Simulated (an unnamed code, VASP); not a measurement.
One calculation of Si, two programs

```
CELL_PARAMETERS angstrom
-3.45851 3.45851 1.77041
3.45851 -3.45851 1.77041
3.45851 3.45851 -1.77041
ATOMIC_POSITIONS crystal
Si 0.17873 0.17873 0.35746
Si 0.82127 0.82127 0.64254
Si 0.17873 0.82127 0.00000
Si 0.82127 0.17873 0.00000
```

Alike in both runs: task single point; functional PBEsol; k mesh 12 × 12 × 12; occupations gaussian, width 0.03 eV; no spin polarisation.

```csv
,VASP,unnamed code
version,VASP 6.6.1,unnamed code
potentials or method,"VASP PAW PBE potentials, release 64 (Si)","scalar-relativistic, plane waves, PAW"
plane-wave cutoff (eV),520,420
valence electrons in the cell,16,16
```

The unnamed code gave:

* gap on the k mesh at the Fermi level (eV): none
* pressure (GPa): 1.6
* traceless stress, the component that is largest in VASP (GPa): 14.39
* rms of the force components (eV/Å): 0.759

Task: Estimate VASP's values.

Result: gap on the k mesh at the Fermi level (eV): none; pressure (GPa): 1.7; traceless stress, the component that is largest in VASP (GPa): 14.46; rms of the force components (eV/Å): 0.764.

VASP's potentials were made for PBE, not for PBEsol, and the unnamed code warns of the same on its side. Atom by atom the forces differ by 0.004 eV/Å (rms over components). A gap of «none» marks a metal or a gap that the smearing closes.

How long it took:

- unnamed code: 14 s of wall time on 1 thread of an Intel Xeon Platinum 8375C (Ice Lake), started by `dft run input.yaml --threads 1 --pin off --max-ram 2048MiB --backend cpu --events-out ev --progress --plain --runs-dir out`.

Each time is that of a single run on a shared host, so it is rough. A run may also have computed things that aren't shown. The unnamed code was a development build.
